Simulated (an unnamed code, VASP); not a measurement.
**Sn in VASP and in the unnamed code**

File POSCAR:

```
Sn
1.0
    3.7871474704      0.0000000000      0.0000000000
   -1.8935737352      3.2797659173      0.0000000000
    0.0000000000      0.0000000000     12.2142980722
Sn
4
Direct
    0.0000000000      0.0000000000      0.0000000000
    0.0000000000      0.0000000000      0.5000000000
    0.3333333333      0.6666666667      0.7500000000
    0.6666666667      0.3333333333      0.2500000000
```

Contents of INCAR.step1:

```
SYSTEM = Sn
ALGO = Normal
EDIFF = 1E-5
EDIFFG = -0.005
ENCUT = 550
GGA = PE
GGA_COMPAT = .FALSE.
IBRION = 2
ISIF = 3
ISMEAR = 0
LASPH = .TRUE.
LCHARG = .FALSE.
LREAL = .FALSE.
LWAVE = .TRUE.
NELM = 120
NELMIN = 4
NSW = 100
PREC = Accurate
SIGMA = 0.1
```

The input INCAR.step2:

```
SYSTEM = Sn
ALGO = Normal
EDIFF = 1E-7
EDIFFG = -0.04
ENCUT = 550
GGA_COMPAT = .FALSE.
IBRION = 2
ISIF = 3
ISMEAR = 0
ISTART = 1
LASPH = .TRUE.
LCHARG = .FALSE.
LMIXTAU = .TRUE.
LREAL = .FALSE.
LWAVE = .FALSE.
METAGGA = R2SCAN
NELM = 120
NELMIN = 4
NSW = 90
PREC = Accurate
SIGMA = 0.1
```

File KPOINTS:

```
k-points
0
G
  6 6 2
  0 0 0
```

Input for the unnamed code:

```yaml
crystal:
  lattice:
    - [3.7871474704, 0.0, 0.0]
    - [-1.8935737352, 3.2797659173, 0.0]
    - [0.0, 0.0, 12.2142980722]
  atoms:
    - { symbol: Sn, position: [0.0, 0.0, 0.0] }
    - { symbol: Sn, position: [0.0, 0.0, 0.5] }
    - { symbol: Sn, position: [0.3333333333, 0.6666666667, 0.75] }
    - { symbol: Sn, position: [0.6666666667, 0.3333333333, 0.25] }
basis:
  ecutwfc: 500
kpoints:
  mp_grid: { grid: [6, 6, 2] }
hamiltonian:
  xc: r2scan
scf:
  occupations: { method: gaussian, width: 0.1 }
  lower_state_search: "off"
output:
  forces: true
  stress: true
  eigenvalues: true
relax:
  adjacent_minimum: "off"
  f_tol: 0.04
  max_steps: 70
  cell: { stress_tol: 0.4 }
```

Alike in both runs: task relaxation of cell and atoms; functional r2SCAN; k mesh 6 × 6 × 2; occupations gaussian, width 0.1 eV; no spin polarisation.

|  | VASP | unnamed code |
| --- | --- | --- |
| version | VASP 6.6.1 | unnamed code |
| potentials or method | VASP PAW PBE potentials, release 64 (Sn_d), cutoff 550 eV | scalar-relativistic, plane waves, PAW |
| valence electrons in the cell | 56 | 56 |

```tsv
	VASP	unnamed code	unnamed code less VASP
gap on the k mesh at the Fermi level, each at its own relaxed structure (eV)	none	none	-
relaxed volume (Å³/atom)	27.18	27.16	-0.026
relaxed length of the cell vector where the two differ most in proportion (Å)	10.591	10.602	+0.0113
```

VASP's potentials were made for PBE, not for r2SCAN. A gap of «none» marks a metal or a gap that the smearing closes.

Noted on VASP's run: the volume moved by over 15 %.
